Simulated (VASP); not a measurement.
## Mn: single point with PBEsol

The system is Mn.

```
Mn
1.0
     2.45351    0.00000    0.00000
    -1.22675    2.12480    0.00000
     0.00000    0.00000    3.96344
Mn
2
Direct
  0.33333 0.66667 0.25000
  0.66667 0.33333 0.75000
```

This isn't the form of Mn at room conditions, which is a 58-atom cubic cell.

```json
{
 "Program": "VASP 6.6.1",
 "Task": "single point",
 "Functional": "PBEsol",
 "Potentials or basis": "VASP PAW PBE potentials, release 64 (Mn_pv)",
 "Cutoff": "520 eV",
 "k mesh": "17 × 17 × 9",
 "Occupations": "fermi-dirac, width 0.1 eV",
 "Spin": "no spin polarisation",
 "Dipole correction": "no",
 "Further INCAR settings": "ALGO = Normal; EDIFF = 1e-06; NBANDS = 20"
}
```

```json
{"Pressure": "0.0 GPa", "Band gap on the k mesh": "zero (bands 13 and 14 overlap by 2.07 eV)"}
```

Stress tensor (GPa, compression positive):
```
 0.05  0.00  0.00
 0.00  0.05  0.00
 0.00  0.00 -0.19
```

Levels at points of the mesh, in eV from the Fermi level:
```
           k point  band 11  band 12  band 13  band 14  band 15  band 16
(0.00, 0.00, 0.00)    -1.01    -0.51    -0.51     0.04     0.04     0.81
```

Run time: 78 s on 1 thread of Intel Xeon 8259CL (shared host), peak memory 0.17 GiB.

Caveat: the PAW data sets were made with another functional, which shifts forces and pressure a little; the run has no spin polarisation. Spin polarisation is off, so any magnetic state and its effect on volume and gap are missing.
